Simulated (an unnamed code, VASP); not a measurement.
## One calculation of In2As2F, two programs

The input INCAR:

```
SYSTEM = In2As2F
PREC = Accurate
ENCUT = 520
EDIFF = 1E-7
ISMEAR = 0
SIGMA = 0.1
LREAL = .False.
LASPH = .True.
NELM = 60
ALGO = Normal
ISIF = 2
LWAVE = .False.
LCHARG = .False.
LDIPOL = .True.
IDIPOL = 3
DIPOL = 0.5 0.5 0.331
GGA = PE
IVDW = 12
NBANDS = 30
```

Contents of KPOINTS:

```
regular mesh
0
Gamma
  6 6 1
  0 0 0
```

The input POSCAR:

```
In2As2F
1.0
    4.3220706728      0.0000000000      0.0000000000
   -2.1610353364      3.7430229996      0.0000000000
    0.0000000000      0.0000000000     21.7386927254
As In F
2 2 1
Direct
    0.0000000000      0.0000000000      0.1840037048
    0.3333333333      0.6666666667      0.3557112061
    0.3333333333      0.6666666667      0.2245875152
    0.6666666667      0.3333333333      0.3881876814
    0.6666666667      0.7777777778      0.5031899969
```

Input for the unnamed code:

```yaml
crystal:
  lattice:
    - [4.3220706728, 0.0, 0.0]
    - [-2.1610353364, 3.7430229996, 0.0]
    - [0.0, 0.0, 21.7386927254]
  atoms:
    - { symbol: As, position: [0.0, 0.0, 0.1840037048] }
    - { symbol: In, position: [0.3333333333, 0.6666666667, 0.2245875152] }
    - { symbol: As, position: [0.3333333333, 0.6666666667, 0.3557112061] }
    - { symbol: In, position: [0.6666666667, 0.3333333333, 0.3881876814] }
    - { symbol: F, position: [0.6666666667, 0.7777777778, 0.5031899969] }
basis:
  ecutwfc: 420
kpoints:
  mp_grid: { grid: [6, 6, 1] }
hamiltonian:
  xc: pbe
  pseudopotentials: { kind: paw, paw: { folder: soft_1 } }
  dispersion: d3bj
scf:
  occupations: { method: gaussian, width: 0.1 }
output:
  forces: true
  eigenvalues: true
efield:
  axis: 3
  dipole_correction: true
  ramp_width: 0.04
```

Alike in both runs: task single point; functional PBE; dispersion D3(BJ); k mesh 6 × 6 × 1; occupations gaussian, width 0.1 eV; no spin polarisation.

|  | VASP | unnamed code |
| --- | --- | --- |
| version | VASP 6.6.1 | unnamed code |
| potentials or method | VASP PAW PBE potentials, release 64 (As, In_d, F) | scalar-relativistic, plane waves, PAW |
| plane-wave cutoff (eV) | 520 | 420 |
| valence electrons in the cell | 43 | 63 |

```csv
,VASP,unnamed code,unnamed code less VASP
gap on the k mesh at the Fermi level (eV),none,none,-
rms of the force components (eV/Å),0.561,0.561,+0.0001
```

A gap of «none» marks a metal or a gap that the smearing closes. VASP's potentials hold 43 valence electrons a cell and the unnamed code's 63, so a difference there can come from the potentials and not from the codes.

Run times:

|  | unnamed code | VASP |
| --- | --- | --- |
| wall time | 33 s | not given |
| run on | 1 thread | 1 core |
| processor | Arm Neoverse V2 | AMD EPYC 7571 |
| launch command | `dft run input.yaml --threads 1 --pin off --max-ram 3072MiB --backend cpu --events-out ev --progress --plain --runs-dir out` | `mpirun -np 1 vasp_std > vasp.out` |

Each time is that of a single run on a shared host, so it is rough. A run may also have computed things that aren't shown. The unnamed code was a development build. These times show the scale of the cost.
